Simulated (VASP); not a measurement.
# Ti7BeO15 (a cell with a defect) in VASP: a series of runs, part 3 of 3

VASP 6.6.1. The steps go on from the part before.

### Step 5. Single point, PBE0

Contents of POSCAR:

```
Ti7BeO15
1.0
    4.6435389800      4.6435389800      0.0000000000
   -4.6435389800      4.6435389800      0.0000000000
    0.0000000000      0.0000000000      5.9273749100
Ti Be O
7 1 15
Direct
    0.0050356800      0.4985339600     -0.0334021300
    0.4871969300     -0.0549217700     -0.0174173100
   -0.0045731300      0.0096769400      0.2096427000
    0.0056632800      0.4925432100      0.4540040400
    0.4982664100      0.0227431200      0.4738831500
   -0.0099660400     -0.0112176900      0.7132340200
    0.5035587100      0.5291846000      0.7061846100
    0.5872112600      0.6006706700      0.2483808200
    0.1891231800      0.4827281500      0.2470098700
    0.6943981600      0.0177165600      0.2576139400
   -0.0010920600      0.2009092400     -0.0020439000
   -0.0026358500      0.7943607400      0.0296997100
    0.4975167600      0.6709369800      0.0161643900
    0.2973563400      0.0172356700      0.2620016400
    0.7906916400      0.4900977700      0.2554939600
    0.2049191400      0.5089655200      0.7548253200
    0.6945432300     -0.0179444500      0.7846435800
   -0.0071489600      0.1979778500      0.5211444000
    0.5116073400      0.7073745100      0.4731635100
   -0.0087879600      0.7915207300      0.5074706000
    0.4999783200      0.2873741200      0.5661302800
    0.2915291100     -0.0240221900      0.7739168300
    0.7835483100      0.5033124700      0.7793775200
```

Contents of INCAR.step1:

```
SYSTEM = Ti7BeO15
  PREC = Accurate
  ENCUT = 520
  EDIFF = 1E-5
  ISMEAR = -1
  SIGMA = 0.01
  LREAL = .FALSE.
  LASPH = .TRUE.
  NELM = 120
  ALGO = Normal
  ISIF = 2
  LWAVE = .TRUE.
  LCHARG = .FALSE.
  GGA = PE
  NBANDS = 105
  GGA_COMPAT = .FALSE.
```

Contents of INCAR.step2:

```
SYSTEM = Ti7BeO15
  PREC = Accurate
  ENCUT = 520
  EDIFF = 1E-6
  ISMEAR = -1
  SIGMA = 0.01
  LREAL = .FALSE.
  LASPH = .TRUE.
  NELM = 120
  ALGO = Normal
  ISIF = 2
  LWAVE = .FALSE.
  LCHARG = .FALSE.
  GGA = PE
  LHFCALC = .TRUE.
  AEXX = 0.25
  PRECFOCK = Fast
  ISTART = 1
  NBANDS = 105
  GGA_COMPAT = .FALSE.
```

Contents of KPOINTS:

```
regular mesh
0
G
  1 1 1
  0 0 0
```

Potentials or basis: VASP PAW PBE potentials, release 64 (Ti_sv, Be, O).

On the command line:

```console
cat potpaw_PBE.64/Ti_sv/POTCAR potpaw_PBE.64/Be/POTCAR potpaw_PBE.64/O/POTCAR > POTCAR
cp INCAR.step1 INCAR
mpirun -np 1 vasp_gam > vasp.out
cp INCAR.step2 INCAR
mpirun -np 1 vasp_gam > vasp.out
```

OUTCAR:

```text
SYSTEM = Ti7BeO15
   PREC = Accurate
   ENCUT = 520
   EDIFF = 1E-6
   ISMEAR = -1
   LREAL = .FALSE.
   LASPH = .TRUE.
   NELM = 120
   ISIF = 2
   GGA = PE
   LHFCALC = .TRUE.
   AEXX = 0.25
   PRECFOCK = Fast
   ISTART = 1

 ion  position               nearest neighbor table
   1  0.005  0.499  0.967-  16 1.82  23 1.83  11 1.96  12 1.98   9 2.06  15 2.22   4 2.89
   2  0.487  0.945  0.983-  22 1.80  13 1.81  17 1.81  14 2.13  10 2.18
   3  0.995  0.010  0.210-  12 1.77  11 1.78  10 2.00  14 2.01  18 2.22  20 2.27
   4  0.006  0.493  0.454-   9 1.72  15 1.84  18 1.98  20 1.99  16 2.21  23 2.42   1 2.89
[... 347 lines left out ...]
  Total       -6.2900689     -5.7107107     -1.5089551     -5.0403520     -2.1363638      1.1288316
  in kB      -39.4253360    -35.7939938     -9.4579345    -31.5922725    -13.3904508      7.0753700
  external PRESSURE =     -28.2257548 kB  Pullay stress =       0.0000000 kB

 VOLUME and BASIS-vectors are now :
 -----------------------------------------------------------------------------
  energy-cutoff  :      520.00
  volume of cell :      255.62
      direct lattice vectors                 reciprocal lattice vectors
     4.643538980  4.643538980  0.000000000     0.107676495  0.107676495  0.000000000
    -4.643538980  4.643538980  0.000000000    -0.107676495  0.107676495  0.000000000
     0.000000000  0.000000000  5.927374910     0.000000000  0.000000000  0.168708748

 POSITION                                       TOTAL-FORCE (eV/Angst)
 -----------------------------------------------------------------------------------
     -2.29158      2.33835      5.72939        -0.004564     -0.015888      0.092787
     -2.12619      6.65083      5.82414         0.108197     -0.096544     -0.064939
      4.57737      4.66724      1.24263         0.015370     -0.007093     -0.010063
     -2.26085      2.31344      2.69105         0.080562      0.123506     -0.127375
      2.20811      2.41933      2.80888        -0.120525      0.109243      0.082026
      0.00581      9.18871      4.22761         0.021020      0.003737      0.000128
[... 15 lines left out ...]
     -3.17826      5.88572      4.58730         0.186310      0.138513      0.041894
      1.30129      5.97559      4.61966         0.065597      0.112931     -0.029009
 -----------------------------------------------------------------------------------
    total drift:                               -0.000624     -0.002062     -0.003816

  FREE ENERGIE OF THE ION-ELECTRON SYSTEM (eV)
  ---------------------------------------------------
  free  energy   TOTEN  =      -263.8924952819 eV

  energy  without entropy=     -263.8924952819  energy(sigma->0) =     -263.89249528
```

Wall time 4.3 min (1 thread of Intel Xeon 8481C, shared host); peak memory 0.36 GiB.

Results:

```yaml
Free_energy: -263.8925 eV
Pressure: -2.8 GPa
Largest_force: 0.639 eV/Å
```

Forces on the atoms (eV/Å):
```
Ti  -0.005 -0.016  0.093
Ti   0.108 -0.097 -0.065
Ti   0.015 -0.007 -0.010
Ti   0.081  0.124 -0.127
Ti  -0.121  0.109  0.082
Ti   0.021  0.004  0.000
Ti   0.148 -0.078 -0.197
Be   0.076  0.038 -0.011
O   -0.462 -0.423  0.128
O   -0.091 -0.218 -0.043
O    0.174 -0.175  0.055
O   -0.188  0.181 -0.048
O   -0.144  0.233 -0.133
O    0.208  0.107 -0.100
O    0.122  0.283  0.013
O   -0.120 -0.127  0.028
O   -0.115 -0.184 -0.020
O    0.198 -0.191 -0.030
O    0.060 -0.013  0.209
O   -0.204  0.197  0.065
O   -0.013  0.002  0.099
O    0.186  0.139  0.042
O    0.066  0.113 -0.029
```

Levels at points of the mesh, in eV from the Fermi level:
```csv
k point,band 86,band 87,band 88,band 89,band 90,band 91
"(0.00, 0.00, 0.00)",-0.85,-0.73,-0.26,4.82,5.17,5.44
```

Caveat: the k points lie up to 1.06 Å⁻¹ apart, too coarse for converged energies, forces and pressures; the PAW data sets were made with another functional, which shifts forces and pressure a little.

### Step 6. The runs side by side

| level | cell | grid for exact exchange (PRECFOCK) | share of exact exchange | pressure (GPa) | largest force (eV/Å) |
| --- | --- | --- | --- | --- | --- |
| PBE | as given, atomic positions A | - | - | 3.5 | 1.10 |
| PBE0 | as given, atomic positions B | Fast | 0.25 | -2.8 | 0.64 |
| PBE | as given, atomic positions C | - | - | 2.4 | 0.34 |
| PBE0 | as given, atomic positions D | Fast | 0.25 | -2.8 | 0.64 |

Alike in all rows: task single point; potentials or basis VASP PAW PBE potentials, release 64 (Ti_sv, Be, O); no spin polarisation; k mesh 1 × 1 × 1; cutoff (eV) 520; smearing fermi-dirac 0.01 eV.

Caveats: all runs use coarse meshes; the PAW data sets were made with another functional, which shifts forces and pressure a little (at least some runs).

Absolute energies hang on the potentials; compare differences alone.
